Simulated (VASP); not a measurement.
# TmGa3Hg3As2N4 (Cm) in VASP: further runs, part 2 of 2

VASP 6.6.1.

## 3. Single point, PBE (atoms taken out)

INCAR reads:

```
ALGO = Normal
EDIFF = 1E-6
ENCUT = 600
GGA = PE
GGA_COMPAT = False
ISIF = 2
ISMEAR = 0
LASPH = True
LCHARG = True
LELF = True
LMAXMIX = 6
LREAL = False
LVHAR = True
LWAVE = False
NBANDS = 69
NELM = 200
PREC = Accurate
SIGMA = 0.15
```

KPOINTS reads:

```
k-points
0
Gamma
  2 2 2
```

POSCAR reads:

```
TmGa3Hg3As2N4
1.0
    5.2600217244     -3.3275388810     -0.0262753929
    5.2600217244      3.3275388810     -0.0262753929
   -0.0291015890      0.0000000000      7.7538030702
Tm Ga Hg As N
1 3 3 2 4
Direct
    0.5071300610      0.5071300610      0.0153303120
    0.6192528745      0.6192528745      0.3517846240
    1.0059642899      0.4846036523      0.1524035554
    0.4846036523      1.0059642899      0.1524035554
    0.0829378532      0.5388727660      0.6836783772
    0.5388727660      0.0829378532      0.6836783772
   -0.0035960419     -0.0035960419      0.3641470510
    0.6097994982      0.6097994982      0.6668130819
    0.0632101279      0.0632101279      0.6859112197
    0.3142505897      0.3142505897      0.0790904927
    0.7998905098      0.7998905098      0.2407951441
    0.7956898424      0.3455742870      0.1986115846
    0.3455742870      0.7956898424      0.1986115846
```

Potentials or basis: VASP PAW PBE potentials, release 64 (Tm_3, Ga_d, Hg, As, N), 4f in core.

The run is started by

```bash
> cat potpaw_PBE.64/Tm_3/POTCAR potpaw_PBE.64/Ga_d/POTCAR potpaw_PBE.64/Hg/POTCAR potpaw_PBE.64/As/POTCAR potpaw_PBE.64/N/POTCAR > POTCAR
> mpirun -np 1 vasp_std > vasp.out
```

OUTCAR:

```text
EDIFF = 1E-6
   ENCUT = 600
   GGA = PE
   ISIF = 2
   ISMEAR = 0
   LASPH = True
   LREAL = False
   NELM = 200
   PREC = Accurate

 ion  position               nearest neighbor table
   1  0.507  0.507  0.015-  10 2.09  12 2.17  13 2.17   2 2.85   8 2.92   3 3.22   4 3.22   4 3.36
                             3 3.36   5 3.62   6 3.62
   2  0.619  0.619  0.352-  12 1.98  13 1.98  11 2.09   8 2.45   3 2.68   4 2.68   1 2.85
   3  0.006  0.485  0.152-  10 1.84  12 1.89  11 1.95   2 2.68   1 3.22   1 3.36
[... 652 lines left out ...]
  energy-cutoff  :      600.00
  volume of cell :      271.42
      direct lattice vectors                 reciprocal lattice vectors
     5.260021724 -3.327538881 -0.026275393     0.095058424 -0.150261204  0.000356773
     5.260021724  3.327538881 -0.026275393     0.095058424  0.150261204  0.000356773
    -0.029101589  0.000000000  7.753803070     0.000644251  0.000000000  0.128971389

 POSITION                                       TOTAL-FORCE (eV/Angst)
 -----------------------------------------------------------------------------------
      5.33458      0.00000      0.09222         0.157183      0.000000     -0.288280
      6.50433      0.00000      2.69513         0.006213      0.000000      0.033200
      2.57596      1.59269      1.16882        -0.006565     -0.015074     -0.007706
      2.57596     -1.59269      1.16882        -0.006565      0.015074     -0.007706
      3.25084      1.51714      5.28477         0.001847     -0.006926     -0.002906
      3.25084     -1.51714      5.28477         0.001847      0.006926     -0.002906
     10.47162      0.00000      2.77116         0.055405      0.000000      0.020625
      6.39571      0.00000      5.13829        -0.016578      0.000000      0.006974
      0.64501      0.00000      5.31510         0.004842      0.000000      0.042578
      3.30363      0.00000      0.59674        -0.263376      0.000000      0.121161
      8.40788      0.00000      1.82504        -0.036059      0.000000     -0.034068
      5.99729     -1.49778      1.51001         0.050903     -0.085912      0.059517
      5.99729      1.49778      1.51001         0.050903      0.085912      0.059517
 -----------------------------------------------------------------------------------
    total drift:                               -0.000112     -0.000000      0.002068

  FREE ENERGIE OF THE ION-ELECTRON SYSTEM (eV)
  ---------------------------------------------------
  free  energy   TOTEN  =       -56.1379290094 eV

  energy  without entropy=      -56.1377162989  energy(sigma->0) =      -56.13782265
```

OSZICAR:

```text
N       E                     dE             d eps       ncg     rms          rms(c)
DAV:   1     0.148402629427E+04    0.14840E+04   -0.53310E+04   954   0.229E+03
DAV:   2     0.246878916021E+03   -0.12371E+04   -0.11826E+04   836   0.733E+02
DAV:   3    -0.397130567537E+02   -0.28659E+03   -0.27354E+03  1111   0.239E+02
DAV:   4    -0.693364440078E+02   -0.29623E+02   -0.29180E+02  1176   0.798E+01
DAV:   5    -0.705061559431E+02   -0.11697E+01   -0.11592E+01  1200   0.166E+01    0.373E+01
DAV:   6    -0.557501006926E+02    0.14756E+02   -0.55409E+01  1528   0.560E+01    0.213E+01
DAV:   7    -0.563205868823E+02   -0.57049E+00   -0.11923E+01   936   0.154E+01    0.127E+01
DAV:   8    -0.562616959354E+02    0.58891E-01   -0.30040E+00  1416   0.123E+01    0.252E+00
DAV:   9    -0.561195035171E+02    0.14219E+00   -0.87720E-01  1280   0.782E+00    0.789E-01
DAV:  10    -0.561380873817E+02   -0.18584E-01   -0.19931E-01  1048   0.191E+00    0.706E-01
DAV:  11    -0.561369135593E+02    0.11738E-02   -0.21401E-02  1384   0.107E+00    0.298E-01
DAV:  12    -0.561380658193E+02   -0.11523E-02   -0.72982E-03   920   0.399E-01    0.166E-01
DAV:  13    -0.561378300002E+02    0.23582E-03   -0.12746E-03  1216   0.246E-01    0.909E-02
DAV:  14    -0.561379200837E+02   -0.90083E-04   -0.39161E-04  1064   0.184E-01    0.363E-02
DAV:  15    -0.561379249024E+02   -0.48187E-05   -0.12210E-04  1128   0.777E-02    0.194E-02
DAV:  16    -0.561379283917E+02   -0.34893E-05   -0.43570E-05  1168   0.532E-02    0.994E-03
DAV:  17    -0.561379290094E+02   -0.61775E-06   -0.67514E-06   856   0.326E-02
   1 F= -.56137929E+02 E0= -.56137823E+02  d E =-.212711E-03
```

Wall time 4.1 min (1 thread of Intel Xeon Platinum 8488C (Sapphire Rapids), shared host); peak memory 0.49 GiB.

Results:

* Free energy: -56.1379 eV
* Pressure: 0.6 GPa
* Largest force: 0.328 eV/Å
* Band gap on the k mesh: zero (bands 57 and 58 overlap by 1.12 eV)

Forces on the atoms (eV/Å):
```
Tm   0.157  0.000 -0.288
Ga   0.006  0.000  0.033
Ga  -0.007 -0.015 -0.008
Ga  -0.007  0.015 -0.008
Hg   0.002 -0.007 -0.003
Hg   0.002  0.007 -0.003
Hg   0.055  0.000  0.021
As  -0.017  0.000  0.007
As   0.005  0.000  0.043
N   -0.263  0.000  0.121
N   -0.036  0.000 -0.034
N    0.051 -0.086  0.060
N    0.051  0.086  0.060
```

Caveat: the k points lie up to 0.56 Å⁻¹ apart, too coarse for converged energies and pressures of a metal; the cell differs from its parent crystal (atoms taken out); spin-orbit coupling is left out, which moves the levels of the heavy elements; the 4f electrons are frozen in the core, so they carry no moment and show no levels; the run has no spin polarisation.
